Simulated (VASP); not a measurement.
The system is Ni.

```
CELL_PARAMETERS angstrom
2.44584 0.00000 0.00000
-1.22292 2.11816 0.00000
0.00000 0.00000 4.07710
ATOMIC_POSITIONS crystal
Ni 0.33333 0.66667 0.75000
Ni 0.66667 0.33333 0.25000
```

This isn't the form of Ni at room conditions, which is fcc.

Base run:

- Program: VASP 6.6.1
- Functional: r2SCAN
- Potentials or basis: VASP PAW PBE potentials, release 64 (Ni)
- Cutoff: 520 eV
- k mesh: 20 × 20 × 10
- Occupations: gaussian, width 0.05 eV
- Spin: collinear spin, ferromagnetic start
- Starting moments: [0.86, 0.86] μB

Its results: pressure 0.3 GPa.

Problem. The run is repeated on the same cell with these changes: spin from collinear spin, ferromagnetic start to no spin polarisation; further incar settings from ALGO = Normal; EDIFF = 1e-06; NBANDS = 21 to ALGO = Normal; EDIFF = 1e-06; NBANDS = 17. What comes out?

Solution. Pressure -2.4 GPa.

Caveats: the PAW data sets were made with another functional, which shifts forces and pressure a little.

Of two timed runs behind this (r2SCAN single point; inputs of 2 atoms), the shorter took 2.2 min of wall time and the longer 6.3 min, on one MPI rank of Intel Xeon 6975P-C (Granite Rapids). Launch command: `mpirun -np 1 vasp_std > vasp.out`. The hosts were shared, so the times are rough.
